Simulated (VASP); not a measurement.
The system is Be3TeSe2.

```
CELL_PARAMETERS angstrom
4.30158 0.00000 0.00000
-2.15079 3.72528 0.00000
0.00000 0.00000 6.77790
ATOMIC_POSITIONS crystal
Be 0.33333 0.66667 0.50000
Be 0.66667 0.33333 0.50000
Be 0.00000 0.00000 0.00000
Te 0.00000 0.00000 0.50000
Se 0.33333 0.66667 0.00000
Se 0.66667 0.33333 0.00000
```

The cell was generated, and may not be a known phase.

| Quantity | Value |
| --- | --- |
| Program | VASP 6.6.1 |
| Task | relaxation of cell and atoms |
| Functional | PBE |
| Potentials or basis | VASP PAW PBE potentials, release 64 (Be, Te, Se) |
| Cutoff | 600 eV |
| k mesh | 3 × 3 × 2 |
| Occupations | gaussian, width 0.15 eV |
| Spin | no spin polarisation |

At the start: pressure 12.1 GPa; volume 18.10 Å³/atom.

**Question.** Where does the relaxation end?

**Answer.** Over 16 steps the energy falls by 475.4 meV/atom and the volume is 16.55 Å³/atom (-8.6 %); space group P6/mmm (No. 191, to 0.1 Å) before and after.

The path:
```csv
step,energy change (eV),largest force (eV/Å),pressure (GPa),volume (Å³)
1,0.0000,0.0000,12.14,108.61
2,-0.8238,0.0000,-5.67,130.98
3,-0.9340,0.0000,-2.20,124.03
4,-0.9343,0.0000,-2.38,124.35
5,-1.1183,0.0000,-2.88,120.53
6,-1.7853,0.0000,-3.58,109.86
7,-2.3605,0.0000,13.37,87.38
8,-2.2950,0.0000,-0.70,101.47
9,-2.6823,0.0000,3.46,94.50
10,-2.6769,0.0000,7.23,90.96
11,-2.7091,0.0000,4.97,92.84
12,-2.7556,0.0000,5.35,93.20
13,-2.7610,0.0000,5.12,93.13
14,-2.8275,0.0000,2.51,95.96
15,-2.8515,0.0000,-0.47,99.89
16,-2.8524,0.0000,-0.04,99.28
```

Final structure:
```
Be Te Se
1.0
     4.91096    0.00000    0.00000
    -2.45548    4.25301    0.00000
     0.00000    0.00000    4.75329
Be Te Se
3 1 2
Direct
  0.33333 0.66667 0.50000
  0.66667 0.33333 0.50000
  0.00000 0.00000 0.00000
  0.00000 0.00000 0.50000
  0.33333 0.66667 0.00000
  0.66667 0.33333 0.00000
```

Caveat: the k points lie up to 0.66 Å⁻¹ apart in the final cell, too coarse for converged energies and pressures of a metal; a cell axis changed by over 15 % at a fixed basis, so the end point is rough.

The PBE cell relaxation behind this (6 atoms in its input) needed 6.6 min of wall time on one MPI rank of Intel Xeon 8481C. Command: `mpirun -np 1 vasp_std > vasp.out`. The host was shared with other jobs, which can slow a run.
